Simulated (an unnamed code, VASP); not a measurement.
One calculation of MgI2, two programs

```xyz
3
Lattice="4.3651 0.0000 0.0000 -2.1825 3.7803 0.0000 0.0000 0.0000 6.6616" Properties=species:S:1:pos:R:3 pbc="T T T"
Mg    0.0000    0.0000    0.0000
I     0.0000    2.5202    1.5957
I     2.1825    1.2601    5.0659
```

Change from the starting cell: epitaxial_xy strain +5.0%.

Alike in both runs: task single point; functional r2SCAN; k mesh 12 × 12 × 4; no spin polarisation.

```csv
,VASP,unnamed code
version,VASP 6.6.1,unnamed code
potentials or method,"VASP PAW PBE potentials, release 64 (Mg, I)","plane waves, PAW"
plane-wave cutoff (eV),520,500
occupations,"gaussian, width 0.01 eV",fixed
valence electrons in the cell,16,44
```

```tsv
	VASP	unnamed code	unnamed code less VASP
gap on the k mesh at the Fermi level (eV)	3.70	3.73	+0.032
pressure (GPa)	-1.2	-1.1	+0.11
traceless stress, the component that is largest in VASP (GPa)	1.71	1.70	-0.016
rms of the force components (eV/Å)	0.019	0.011	-0.0078
```

VASP's potentials were made for PBE, not for r2SCAN. Atom by atom the forces differ by 0.008 eV/Å (rms over components). VASP's potentials hold 16 valence electrons a cell and the unnamed code's 44, so a difference there can come from the potentials and not from the codes.

Spin-orbit coupling is off throughout.

Run times:

|  | VASP | unnamed code |
| --- | --- | --- |
| wall time | not given | 15 s |
| run on | 1 core | 4 threads |
| processor | virtual AMD Turin | Intel Xeon at 2.5 GHz (Skylake/Cascade Lake) |
| launch command | `mpirun -np 1 vasp_std > vasp.out` | `dft run input.yaml --threads 4 --pin off --max-ram 4608MiB --backend cpu --events-out ev --progress --plain --runs-dir out` |

Each time is that of a single run on a shared host, so it is rough. A time includes anything else that the run computed. The unnamed code was a development build.
